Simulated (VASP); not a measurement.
A run of VASP 6.6.1:

INCAR

```
  ALGO = Normal
  EDIFF = 1E-6
  ENCUT = 500
  GGA = CA
  GGA_COMPAT = F
  ISIF = 2
  ISMEAR = 0
  LASPH = T
  LCHARG = F
  LREAL = F
  LWAVE = F
  NBANDS = 17
  NELM = 120
  PREC = Accurate
  SIGMA = 0.01
```

The input KPOINTS:

```
k-points
0
Gamma
  6 6 6
```

POSCAR

```
SnTe
1.0
    0.0000000000      3.1820485636      3.1820485636
    3.1820485636      0.0000000000      3.1820485636
    3.1820485636      3.1820485636      0.0000000000
Sn Te
1 1
Direct
    0.0000000000      0.0000000000      0.0000000000
    0.5000000000      0.5000000000      0.5000000000
```

Potentials or basis: VASP PAW LDA potentials, release 64 (Sn_d, Te).

Run with:

```sh
$ cat potpaw_LDA.64/Sn_d/POTCAR potpaw_LDA.64/Te/POTCAR > POTCAR
$ mpirun -np 1 vasp_std > vasp.out
```

Hardware: 1 thread of AMD EPYC 7R13 Processor (Zen 3) (shared host).

Q: Estimate the wall time of this run.

A: Wall time 15 s on 1 thread of AMD EPYC 7R13 Processor (Zen 3) (shared host), peak memory 0.14 GiB. Counts: scf iterations 12, k points 16.
